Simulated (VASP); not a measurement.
# BN (P6_3mc) in VASP: a series of runs

Runs on BN. Level: PBE+D3(BJ). Tasks: relaxation of cell and atoms, single point.

Everything below comes from runs of VASP 6.6.1. Logs are shortened: lines on timing, memory, paths and dates and some standing lists are left out, and cuts for length are marked.

## 1. The cell of the first run

The structure is hexagonal, space group P6_3mc (No. 186). Conventional cell: a = 2.554 Å, b = 2.554 Å, c = 4.227 Å, α = 90.00°, β = 90.00°, γ = 120.00°. B (site symmetry 3m) has 4 N at 1.57 to 1.58 Å within 2.1 Å. Within 2.1 Å of N (site symmetry 3m) lie 4 B at 1.57 to 1.58 Å.

## 2. Relaxation of cell and atoms, PBE+D3(BJ)

INCAR reads:

```
SYSTEM = BN
PREC     = Accurate       ! precision mode
ENCUT    = 600            ! plane-wave cutoff, eV
EDIFF    = 1E-7           ! SCF threshold, eV
ISMEAR   = 0              ! smearing method
SIGMA    = 0.02           ! smearing width, eV
LREAL    = .False.        ! projectors in reciprocal space
LASPH    = .True.         ! aspherical terms in the spheres
NELM     = 120            ! most SCF steps
ALGO     = Normal         ! electronic algorithm
ISIF     = 3              ! what is computed and relaxed
LWAVE    = .False.        ! write WAVECAR
LCHARG   = .False.        ! write CHGCAR
GGA      = PE             ! functional
IVDW     = 12             ! dispersion correction
IBRION   = 2              ! ionic algorithm
NSW      = 100            ! ionic steps
EDIFFG   = -0.002         ! ionic threshold
GGA_COMPAT= .False.      
NELMIN   = 4
```

KPOINTS reads:

```
Automatic mesh
0
Gamma
  12 12 6
  0 0 0
```

POSCAR reads:

```
BN
1.0
    2.5539396000      0.0000000000      0.0000000000
   -1.2769698000      2.2117765700      0.0000000000
    0.0000000000      0.0000000000      4.2268550000
B N
2 2
Direct
    0.6666666700      0.3333333300      0.9997240000
    0.3333333300      0.6666666700      0.4997240000
    0.6666666700      0.3333333300      0.6252760000
    0.3333333300      0.6666666700      0.1252760000
```

Potentials or basis: VASP PAW PBE potentials, release 64 (B, N).

Started as:

```
$ cat potpaw_PBE.64/B/POTCAR potpaw_PBE.64/N/POTCAR > POTCAR
$ mpirun -np 1 vasp_std > vasp.out
```

OUTCAR:

```text
SYSTEM = BN
   PREC = Accurate
   ENCUT = 600
   EDIFF = 1E-7
   ISMEAR = 0
   LREAL = .False.
   LASPH = .True.
   NELM = 120
   ISIF = 3
   GGA = PE
   IVDW = 12
   IBRION = 2
   NSW = 100
   EDIFFG = -0.002
   NELMIN = 4
 IVDW          = 12

 ion  position               nearest neighbor table
   1  0.667  0.333  1.000-   4 1.57   4 1.57   4 1.57   3 1.58
   2  0.333  0.667  0.500-   3 1.57   3 1.57   3 1.57   4 1.58
   3  0.667  0.333  0.625-   2 1.57   2 1.57   2 1.57   1 1.58
   4  0.333  0.667  0.125-   1 1.57   1 1.57   1 1.57   2 1.58

  LATTYP: Found a hexagonal cell.
 ALAT       =     2.5539396000
 C/A-ratio  =     1.6550332670

  Lattice vectors:

 A1 = (   2.5539396000,   0.0000000000,   0.0000000000)
 A2 = (  -1.2769698000,   2.2117765700,   0.0000000000)
 A3 = (   0.0000000000,   0.0000000000,   4.2268550000)

Analysis of symmetry for initial positions (statically):
=====================================================================
 Subroutine PRICEL returns:
 Original cell was already a primitive cell.

 Routine SETGRP: Setting up the symmetry group for a
 hexagonal supercell.

 Subroutine GETGRP returns: Found 12 space group operations
 (whereof  6 operations were pure point group operations)
 out of a pool of 24 trial point group operations.

The static configuration has the point symmetry C_3v.
 The point group associated with its full space group is C_6v.

Analysis of symmetry for dynamics (positions and initial velocities):
=====================================================================
 Subroutine PRICEL returns:
 Original cell was already a primitive cell.

 Routine SETGRP: Setting up the symmetry group for a
 hexagonal supercell.

 Subroutine GETGRP returns: Found 12 space group operations
 (whereof  6 operations were pure point group operations)
 out of a pool of 24 trial point group operations.

The dynamic configuration has the point symmetry C_3v.
 The point group associated with its full space group is C_6v.

 Subroutine INISYM returns: Found 12 space group operations
 (whereof  6 operations are pure point group operations),
 and found     1 'primitive' translations

----------------------------------------------------------------------------------------

                                     Primitive cell

  volume of cell :      23.8764

  direct lattice vectors                    reciprocal lattice vectors
     2.553939600  0.000000000  0.000000000     0.391551938  0.226062617  0.000000000
    -1.276969800  2.211776570  0.000000000     0.000000000  0.452125234  0.000000000
     0.000000000  0.000000000  4.226855000     0.000000000  0.000000000  0.236582518

  length of vectors
     2.553939600  2.553939597  4.226855000     0.452125234  0.452125234  0.236582518

  position of ions in fractional coordinates (direct lattice)
     0.666666670  0.333333330  0.999724000
     0.333333330  0.666666670  0.499724000
     0.666666670  0.333333330  0.625276000
     0.333333330  0.666666670  0.125276000

  ion indices of the primitive-cell ions
   primitive index   ion index
                 1           1
                 2           2
                 3           3
                 4           4

----------------------------------------------------------------------------------------

 KPOINTS: Automatic mesh

Automatic generation of k-mesh.
 Grid dimensions read from file:
 generate k-points for:   12   12    6

 Generating k-lattice:

  Cartesian coordinates                     Fractional coordinates (reciprocal lattice)
     0.032629328  0.018838551  0.000000000     0.083333333 -0.000000000  0.000000000
     0.000000000  0.037677103  0.000000000     0.000000000  0.083333333  0.000000000
     0.000000000  0.000000000  0.039430420     0.000000000  0.000000000  0.166666667

  Length of vectors
     0.037677103  0.037677103  0.039430420

  Shift w.r.t. Gamma in fractional coordinates (k-lattice)
     0.000000000  0.000000000  0.000000000

 Subroutine IBZKPT returns following result:
 ===========================================

 Found     76 irreducible k-points:

 Following reciprocal coordinates:
            Coordinates               Weight
  0.000000  0.000000  0.000000      1.000000
  0.083333 -0.000000  0.000000      6.000000
  0.166667  0.000000  0.000000      6.000000
  0.250000  0.000000  0.000000      6.000000
  0.333333  0.000000  0.000000      6.000000
  0.416667  0.000000  0.000000      6.000000
[... 16 lines left out ...]
  0.250000  0.000000  0.166667     12.000000
  0.333333  0.000000  0.166667     12.000000
 [... further k-points ...]
   k-points           NKPTS =     76   k-points in BZ     NKDIM =     76   number of bands    NBANDS=     12
   number of dos      NEDOS =    301   number of ions     NIONS =      4
   total plane-waves  NPLWV =  14400
   dimension x,y,z NGX =    20 NGY =   20 NGZ =   36
   dimension x,y,z NGXF=    40 NGYF=   40 NGZF=   72
   ions per type =               2   2
   NGX,Y,Z   is equivalent  to a cutoff of  13.02, 13.02, 14.16 a.u.
   NGXF,Y,Z  is equivalent  to a cutoff of  26.04, 26.04, 28.32 a.u.
 SYSTEM =  BN
   PREC   = accura    normal or accurate (medium, high low for compatibility)
   ISTART =      0    job   : 0-new  1-cont  2-samecut
   ICHARG =      2    charge: 1-file 2-atom 10-const
   ISPIN  =      1    spin polarized calculation?
   LNONCOLLINEAR =      F non collinear calculations
   LSORBIT =      F    spin-orbit coupling
   LASPH  =      T    aspherical Exc in radial PAW
   ENCUT  =  600.0 eV  44.10 Ry    6.64 a.u.   5.10  5.10  8.44*2*pi/ulx,y,z
   NELM   =    120;   NELMIN=  4; NELMDL= -5     # of ELM steps
   EDIFF  = 0.1E-06   stopping-criterion for ELM
   LREAL  =      F    real-space projection
   EDIFFG = -.2E-02   stopping-criterion for IOM
   NSW    =    100    number of steps for IOM
   IBRION =      2    ionic relax: 0-MD 1-quasi-New 2-CG
   NFREE  =      1    steps in history (QN), initial steepest desc. (CG)
   ISIF   =      3    stress and relaxation
   ISYM   =      2    0-nonsym 1-usesym 2-fastsym
   POTIM  = 0.5000    time-step for ionic-motion
   TEBEG  =    0.0;   TEEND  =   0.0 temperature during run
   PSTRESS=    0.0 pullay stress
   NELECT =      16.0000    total number of electrons
   NUPDOWN=      -1.0000    fix difference up-down
   EMIN   =  10.00;   EMAX   =-10.00  energy-range for DOS
   EFERMI =   0.00;   METHOD = LEGACY
   ISMEAR =     0;   SIGMA  =   0.02  broadening in eV -4-tet -1-fermi 0-gaus
   EFERMI_NEDOS =   21; number of points for ismear=-14 and -15
   IALGO  =     38    algorithm
   IMIX   =      4    mixing-type and parameters
     AMIX     =   0.40;   BMIX     =  1.00
     AMIX_MAG =   1.60;   BMIX_MAG =  1.00
  volume/ion in A,a.u.               =       5.97        40.28
  Fermi-wavevector in a.u.,A,eV,Ry     =   1.432600  2.707222 27.923836  2.052344
  Thomas-Fermi vector in A             =   2.552210
   LORBIT       =      0    0 simple, 1 ext, 2 COOP (PROOUT), +10 PAW based schemes
   GGA     = PE    functional components
   LHFCALC =     F    Hartree Fock is set to
   AEXX    =    0.0000 exact exchange contribution
   IVDW    =    12    specifies the selected vdW correction
   LEPSILON=     F    determine dielectric tensor
   LRPA    =     F    only Hartree local field effects (RPA)
 conjugate gradient relaxation of ions
 non-spin polarized calculation
 Gauss-broadening in eV      SIGMA  =   0.02
  energy-cutoff  :      600.00
  volume of cell :       23.88
 maximum number of plane-waves:       807
   NGX = 11   NGY = 11   NGZ = 17

--------------------------------------- Ionic step        1  -------------------------------------------

 number of electron      16.0000003 magnetization

 Free energy of the ion-electron system (eV)
  ---------------------------------------------------
  ext. energy  EPLUGINS =         0.00000000
  ---------------------------------------------------
  free energy    TOTEN  =       -34.83987560 eV

  energy without entropy =      -34.83987560  energy(sigma->0) =      -34.83987560

------------------------ aborting loop because EDIFF is reached ----------------------------------------

 Edisp (eV)   -0.82790

 E8    (eV) :    -0.2448

  FORCE on cell =-STRESS in cart. coord.  units (eV):
  Direction    XX          YY          ZZ          XY          YZ          ZX
  --------------------------------------------------------------------------------------
  -------------------------------------------------------------------------------------
  Total      -0.80636    -0.80636    -0.92167     0.00000     0.00000     0.00000
  in kB     -54.10891   -54.10891   -61.84677     0.00000     0.00000     0.00000
  external pressure =      -56.69 kB  Pullay stress =        0.00 kB
[... 191 lines left out ...]
  energy  without entropy=      -35.6742731539  energy(sigma->0) =      -35.67427315

--------------------------------------- Ionic step        6  -------------------------------------------

 number of electron      16.0000003 magnetization

 Free energy of the ion-electron system (eV)
  ---------------------------------------------------
  ext. energy  EPLUGINS =         0.00000000
  ---------------------------------------------------
  free energy    TOTEN  =       -34.83359432 eV

  energy without entropy =      -34.83359432  energy(sigma->0) =      -34.83359432

 E-fermi :   7.8130     XC(G=0): -12.8363

 val. band max:        7.6207381220   @ k =   0.0000   0.0000   0.0000
 cond. band min:      12.7996704030   @ k =   0.3333   0.3333   0.0000
 fundamental gap:      5.1789322809
 Fermi energy:         7.8130175634

 k-point     1 :       0.0000    0.0000    0.0000
  band No.  band energies     occupation
      1     -12.8431      2.00000
      2      -8.6656      2.00000
      3      -3.3469      2.00000
      4       5.4841      2.00000
      5       5.4841      2.00000
      6       7.3459      2.00000
      7       7.6207      2.00000
      8       7.6207      2.00000
      9      16.0123      0.00000
     10      16.0123      0.00000
     11      16.2622      0.00000
     12      17.2109      0.00000
[... 331 lines left out ...]
 k-point    24 :       0.3333    0.0000    0.1667
  band No.  band energies     occupation
      1     -10.3882      2.00000
      2      -7.6147      2.00000
      3      -1.2341      2.00000
      4       0.2202      2.00000
      5       1.6276      2.00000
      6       3.3019      2.00000
      7       5.1126      2.00000
      8       5.7064      2.00000
      9      14.5145      0.00000
     10      15.9811      0.00000
     11      18.5734      0.00000
     12      18.6775      0.00000

 [... further k-points ...]

------------------------ aborting loop because EDIFF is reached ----------------------------------------

 Edisp (eV)   -0.84069

 E8    (eV) :    -0.2486

  FORCE on cell =-STRESS in cart. coord.  units (eV):
  Direction    XX          YY          ZZ          XY          YZ          ZX
  --------------------------------------------------------------------------------------
  -------------------------------------------------------------------------------------
  Total       0.00040     0.00040     0.00245     0.00000     0.00000    -0.00000
  in kB       0.02753     0.02753     0.16724     0.00000     0.00000    -0.00000
  external pressure =        0.07 kB  Pullay stress =        0.00 kB
[... 19 lines left out ...]
  FREE ENERGIE OF THE ION-ELECTRON SYSTEM (eV)
  ---------------------------------------------------
  free  energy   TOTEN  =       -35.6742835170 eV

  energy  without entropy=      -35.6742835170  energy(sigma->0) =      -35.67428352

 reached required accuracy - stopping structural energy minimisation
```

Wall time 87 s (1 thread of Intel Xeon 8481C, shared host); peak memory 0.17 GiB.

What came out:

| Property | Result |
| --- | --- |
| Free energy | -35.6743 eV |
| Relaxed volume | 5.88 Å³/atom |
| Relaxed cell | a = 2.542 Å, b = 2.542 Å, c = 4.203 Å, α = 90.00°, β = 90.00°, γ = 120.00° |
| Space group after relaxing (to 0.1 Å) | P6_3mc (No. 186) |
| Energy gained by relaxing | 1.6 meV/atom |
| Ionic steps | 6 |
| Pressure after relaxing | 0.0 GPa |
| Band gap on the k mesh | 5.18 eV (least direct gap 8.31 eV) |
| Dispersion energy per atom | -0.210 eV |

Step by step:
| step | energy change (eV) | largest force (eV/Å) | pressure (GPa) | volume (Å³) |
| --- | --- | --- | --- | --- |
| 1 | 0.0000 | 0.0158 | -5.67 | 23.88 |
| 2 | 0.0004 | 0.0420 | 6.14 | 23.15 |
| 3 | -0.0065 | 0.0124 | -0.01 | 23.52 |
| 4 | -0.0065 | 0.0130 | 0.10 | 23.51 |
| 5 | -0.0065 | 0.0144 | -0.09 | 23.52 |
| 6 | -0.0065 | 0.0002 | 0.01 | 23.52 |

Final structure:
```
B N
1.0
     2.54163    0.00000    0.00000
    -1.27081    2.20111    0.00000
     0.00000    0.00000    4.20336
B N
2 2
Cartesian
  1.2708 0.7337 4.2023
  0.0000 1.4674 2.1006
  1.2708 0.7337 2.6282
  0.0000 1.4674 0.5265
```

Levels at points of the mesh, in eV from the valence-band top:
| k point | band 5 | band 6 | band 7 | band 8 | band 9 | band 10 | band 11 | band 12 |
| --- | --- | --- | --- | --- | --- | --- | --- | --- |
| (0.00, 0.00, 0.00) | -2.14 | -0.27 | 0.00 | 0.00 | 8.39 | 8.39 | 8.64 | 9.59 |
| (0.50, 0.00, 0.00) | -6.94 | -5.01 | -4.44 | -2.12 | 6.73 | 7.98 | 10.63 | 11.54 |
| (0.00, 0.00, 0.50) | -1.18 | -1.18 | -1.18 | -1.18 | 9.54 | 9.54 | 9.95 | 9.95 |
| (0.50, 0.00, 0.50) | -3.79 | -3.79 | -3.59 | -3.59 | 6.61 | 6.61 | 10.08 | 10.08 |

A k mesh can miss the band edges.

## 3. Single point, PBE+D3(BJ)

This run uses another cell than the first one, of 5.88 Å³/atom.

INCAR reads:

```
SYSTEM = BN
PREC = Accurate
ENCUT = 600
EDIFF = 1E-6
ISMEAR = 0
SIGMA = 0.02
LREAL = .False.
LASPH = .True.
NELM = 120
ALGO = Normal
ISIF = 2
LWAVE = .False.
LCHARG = .False.
GGA = PE
IVDW = 12
NBANDS = 16
GGA_COMPAT = .False.
```

KPOINTS is that of step 2.

POSCAR reads:

```
BN
1.0
    2.5416599532      0.0000000000      0.0000000000
   -1.2708299766      2.2011420873      0.0000000000
    0.0000000000      0.0000000000      4.2035926336
B N
2 2
Direct
    0.6666666667      0.3333333333      0.9997602900
    0.3333333333      0.6666666667      0.4997602900
    0.6666666667      0.3333333333      0.6252397100
    0.3333333333      0.6666666667      0.1252397100
```

Potentials or basis: VASP PAW PBE potentials, release 64 (B, N).

Started as:

```
$ cat potpaw_PBE.64/B/POTCAR potpaw_PBE.64/N/POTCAR > POTCAR
$ mpirun -np 1 vasp_std > vasp.out
```

OUTCAR:

```text
SYSTEM = BN
   PREC = Accurate
   ENCUT = 600
   EDIFF = 1E-6
   ISMEAR = 0
   LREAL = .False.
   LASPH = .True.
   NELM = 120
   ISIF = 2
   GGA = PE
   IVDW = 12
 IVDW          = 12

 ion  position               nearest neighbor table
   1  0.667  0.333  1.000-   4 1.56   4 1.56   4 1.56   3 1.57
   2  0.333  0.667  0.500-   3 1.56   3 1.56   3 1.56   4 1.57
   3  0.667  0.333  0.625-   2 1.56   2 1.56   2 1.56   1 1.57
   4  0.333  0.667  0.125-   1 1.56   1 1.56   1 1.56   2 1.57

  LATTYP: Found a hexagonal cell.
 ALAT       =     2.5416599532
 C/A-ratio  =     1.6538768801

  Lattice vectors:

 A1 = (   2.5416599532,   0.0000000000,   0.0000000000)
 A2 = (  -1.2708299766,   2.2011420873,   0.0000000000)
 A3 = (   0.0000000000,   0.0000000000,   4.2035926336)

Analysis of symmetry for initial positions (statically):
=====================================================================
 Subroutine PRICEL returns:
 Original cell was already a primitive cell.

 Routine SETGRP: Setting up the symmetry group for a
 hexagonal supercell.

 Subroutine GETGRP returns: Found 12 space group operations
 (whereof  6 operations were pure point group operations)
 out of a pool of 24 trial point group operations.
[... 174 lines left out ...]
 Fermi energy:         7.7548301508

 k-point     1 :       0.0000    0.0000    0.0000
  band No.  band energies     occupation
      1     -12.8433      2.00000
      2      -8.6665      2.00000
      3      -3.3472      2.00000
      4       5.4832      2.00000
      5       5.4832      2.00000
      6       7.3456      2.00000
[... 433 lines left out ...]
      3      -1.2343      2.00000
      4       0.2197      2.00000
      5       1.6266      2.00000
      6       3.3013      2.00000
[... 8 lines left out ...]
     15      23.7042      0.00000
     16      23.9899      0.00000

 [... further k-points ...]

------------------------ aborting loop because EDIFF is reached ----------------------------------------

 Edisp (eV)   -0.84062

 E8    (eV) :    -0.2485

  FORCE on cell =-STRESS in cart. coord.  units (eV):
  Direction    XX          YY          ZZ          XY          YZ          ZX
  --------------------------------------------------------------------------------------
  -------------------------------------------------------------------------------------
  Total       0.00268     0.00268    -0.00313     0.00000     0.00000     0.00000
  in kB       0.18230     0.18230    -0.21336     0.00000     0.00000     0.00000
  external pressure =        0.05 kB  Pullay stress =        0.00 kB

 VOLUME and BASIS-vectors are now :
 -----------------------------------------------------------------------------
  energy-cutoff  :      600.00
  volume of cell :       23.52
      direct lattice vectors                 reciprocal lattice vectors
     2.541659953  0.000000000  0.000000000     0.393443662  0.227154804  0.000000000
    -1.270829977  2.201142087  0.000000000     0.000000000  0.454309609  0.000000000
     0.000000000  0.000000000  4.203592634     0.000000000  0.000000000  0.237891748

 POSITION                                       TOTAL-FORCE (eV/Angst)
 -----------------------------------------------------------------------------------
      1.27083      0.73371      4.20258         0.000000     -0.000000     -0.002199
     -0.00000      1.46743      2.10079         0.000000      0.000000     -0.002199
      1.27083      0.73371      2.62825        -0.000000     -0.000000      0.002199
     -0.00000      1.46743      0.52646        -0.000000      0.000000      0.002199
 -----------------------------------------------------------------------------------
    total drift:                                0.000000      0.000000      0.000421

  FREE ENERGIE OF THE ION-ELECTRON SYSTEM (eV)
  ---------------------------------------------------
  free  energy   TOTEN  =       -35.6730940514 eV

  energy  without entropy=      -35.6730940514  energy(sigma->0) =      -35.67309405
```

OSZICAR:

```text
N       E                     dE             d eps       ncg     rms          rms(c)
DAV:   1     0.486789142647E+02    0.48679E+02   -0.90222E+03  2432   0.109E+03
DAV:   2    -0.340034670352E+02   -0.82682E+02   -0.77023E+02  3496   0.265E+02
DAV:   3    -0.367854903075E+02   -0.27820E+01   -0.27718E+01  2856   0.442E+01
DAV:   4    -0.367929698179E+02   -0.74795E-02   -0.74784E-02  2944   0.255E+00
DAV:   5    -0.367929893060E+02   -0.19488E-04   -0.19488E-04  2768   0.122E-01    0.950E+00
DAV:   6    -0.350000076361E+02    0.17930E+01   -0.22373E+00  3136   0.144E+01    0.450E+00
DAV:   7    -0.348611757132E+02    0.13883E+00   -0.33504E-01  3136   0.475E+00    0.274E+00
DAV:   8    -0.348334229816E+02    0.27753E-01   -0.53252E-02  2808   0.189E+00    0.260E-01
DAV:   9    -0.348321860287E+02    0.12370E-02   -0.19833E-03  2824   0.583E-01    0.137E-01
DAV:  10    -0.348324663367E+02   -0.28031E-03   -0.50513E-04  2880   0.181E-01    0.259E-02
DAV:  11    -0.348324717769E+02   -0.54402E-05   -0.33015E-05  3016   0.582E-02    0.148E-02
DAV:  12    -0.348324727531E+02   -0.97617E-06   -0.58196E-06  2928   0.248E-02
   1 F= -.35673094E+02 E0= -.35673094E+02  d E =-.267164E-24
```

Wall time 29 s (1 thread of Intel Xeon (Emerald Rapids), shared host); peak memory 0.17 GiB.

What came out:

```yaml
Free_energy: -35.6731 eV
Pressure: 0.0 GPa
Band_gap_on_the_k_mesh: 5.18 eV (least direct gap 8.31 eV)
Dispersion_energy_per_atom: -0.210 eV
```

Forces in eV/Å, atoms in the order of the input:
```
B    0.000  0.000 -0.002
B    0.000  0.000 -0.002
N    0.000  0.000  0.002
N    0.000  0.000  0.002
```

A k mesh can miss the band edges.
